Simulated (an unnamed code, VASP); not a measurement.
**Ga2SbP in VASP and in the unnamed code**

File POSCAR:

```
Ga2SbP
1.0
    4.0855190719      0.0000000000      0.0000000000
   -2.0427595360      3.5381633039      0.0000000000
    0.0000000000      0.0000000000      6.7573349699
P Sb Ga
1 1 2
Direct
    0.6666666667      0.3333333333     -0.0007748181
    0.3333333333      0.6666666667      0.4973796804
    0.6666666667      0.3333333333      0.6488041179
    0.3333333333      0.6666666667      0.1045910200
```

File INCAR.step1:

```
SYSTEM = Ga2SbP
PREC     = Accurate       ! precision mode
ENCUT    = 550            ! plane-wave cutoff, eV
ISMEAR   = -1             ! smearing method
SIGMA    = 0.02           ! smearing width, eV
LREAL    = .False.        ! projectors in reciprocal space
LASPH    = .True.         ! aspherical terms in the spheres
NELM     = 120            ! most SCF steps
NBANDS   = 26             ! bands
GGA      = PE             ! functional
ALGO     = Normal         ! electronic algorithm
EDIFF    = 1E-5           ! SCF threshold, eV
LWAVE    = .True.         ! write WAVECAR
LCHARG   = .False.        ! write CHGCAR
GGA_COMPAT= .False.
```

The input INCAR.step2:

```
SYSTEM = Ga2SbP
PREC     = Accurate       ! precision mode
ENCUT    = 550            ! plane-wave cutoff, eV
EDIFF    = 1E-6           ! SCF threshold, eV
ISMEAR   = -1             ! smearing method
SIGMA    = 0.02           ! smearing width, eV
LREAL    = .False.        ! projectors in reciprocal space
LASPH    = .True.         ! aspherical terms in the spheres
NELM     = 120            ! most SCF steps
ALGO     = Normal         ! electronic algorithm
ISIF     = 2              ! what is computed and relaxed
LWAVE    = .False.        ! write WAVECAR
LCHARG   = .False.        ! write CHGCAR
METAGGA  = R2SCAN         ! meta-GGA
LMIXTAU  = .True.       
NBANDS   = 26             ! bands
ISTART   = 1            
GGA_COMPAT= .False.
```

The input KPOINTS:

```
Automatic mesh
0
Gamma
  12 12 4
  0 0 0
```

Input for the unnamed code:

```yaml
crystal:
  lattice:
    - [4.0855190719, 0.0, 0.0]
    - [-2.042759536, 3.5381633039, 0.0]
    - [0.0, 0.0, 6.7573349699]
  atoms:
    - { symbol: P, position: [0.6666666667, 0.3333333333, -0.0007748181] }
    - { symbol: Sb, position: [0.3333333333, 0.6666666667, 0.4973796804] }
    - { symbol: Ga, position: [0.6666666667, 0.3333333333, 0.6488041179] }
    - { symbol: Ga, position: [0.3333333333, 0.6666666667, 0.10459102] }
kpoints:
  mp_grid: { grid: [12, 12, 4] }
  band_path:
    path:
      - [0.0, 0.0, 0.0]
      - [0.5, 0.0, 0.0]
      - [0.3333333333, 0.3333333333, 0.0]
      - [0.0, 0.0, 0.5]
      - [0.5, 0.0, 0.5]
      - [0.3333333333, 0.3333333333, 0.5]
      - [0.0, 0.0, 0.25]
    npoints: 1
hamiltonian:
  xc: r2scan
scf:
  occupations: { method: fermi_dirac, width: 0.02 }
  n_extra_bands: 5
output:
  forces: true
  stress: true
  eigenvalues: true
```

Alike in both runs: task single point; functional r2SCAN; k mesh 12 × 12 × 4; occupations fermi-dirac, width 0.02 eV; no spin polarisation.

|  | VASP | unnamed code |
| --- | --- | --- |
| version | VASP 6.6.1 | unnamed code |
| potentials or method | VASP PAW PBE potentials, release 64 (P, Sb, Ga_d) | plane waves, PAW |
| plane-wave cutoff (eV) | 550 | 500 |
| valence electrons in the cell | 36 | 46 |

```tsv
	VASP	unnamed code	unnamed code less VASP
pressure (GPa)	0.0	-0.1	-0.08
traceless stress, the component that is largest in VASP (GPa)	0.12	0.14	+0.018
rms of the force components (eV/Å)	0.007	0.011	+0.0039
```

VASP's potentials were made for PBE, not for r2SCAN. Atom by atom the forces differ by 0.005 eV/Å (rms over components). With one functional, cell and mesh, what is left measures potentials, basis and numerics. VASP's potentials hold 36 valence electrons a cell and the unnamed code's 46, so a difference there can come from the potentials and not from the codes.

Neither program's run includes spin-orbit coupling.

How long it took:

- unnamed code: 29 s of wall time on 2 threads of an Arm Neoverse V1, started by `dft run input.yaml --threads 2 --pin off --max-ram 2764MiB --backend cpu --events-out ev --progress --plain --runs-dir out`.

Each time is that of a single run on a shared host, so it is rough. A run may also have computed things that aren't shown. The unnamed code was a development build. These times show the scale of the cost.
